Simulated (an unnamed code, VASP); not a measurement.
One calculation of In, two programs

```
In
1.0
     1.72712    0.99715    7.75137
    -1.72712    0.99715    7.75137
     0.00000   -1.99431    7.75137
In
3
Direct
  0.00000 0.00000 0.00000
  0.77055 0.77055 0.77055
  0.22945 0.22945 0.22945
```

Alike in both runs: task single point; functional PBE; k mesh 15 × 15 × 15; occupations gaussian, width 0.1 eV; no spin polarisation.

```csv
,VASP,unnamed code
version,VASP 6.6.1,unnamed code
potentials or method,"VASP PAW PBE potentials, release 64 (In_d)","scalar-relativistic, plane waves, PAW"
plane-wave cutoff (eV),520,420
valence electrons in the cell,39,39
```

```tsv
	VASP	unnamed code	unnamed code less VASP
gap on the k mesh at the Fermi level (eV)	none	none	-
pressure (GPa)	2.3	2.3	-0.01
traceless stress, the component that is largest in VASP (GPa)	1.07	1.06	-0.011
rms of the force components (eV/Å)	0.322	0.321	-0.0005
```

Atom by atom the forces differ by 0.000 eV/Å (rms over components). A gap of «none» marks a metal or a gap that the smearing closes.

Cost of the runs:

|  | VASP | unnamed code |
| --- | --- | --- |
| wall time | not given | 37 s |
| run on | 1 core | 1 thread |
| processor | Intel Xeon 6975P-C (Granite Rapids) | not recorded |
| launch command | `mpirun -np 1 vasp_std > vasp.out` | `dft run input.yaml --threads 1 --pin off --max-ram 1331MiB --backend cpu --events-out ev --progress --plain --runs-dir out` |

Each run was timed once on a shared host, so it is rough. A run may also have computed things that aren't shown. The unnamed code was a development build.
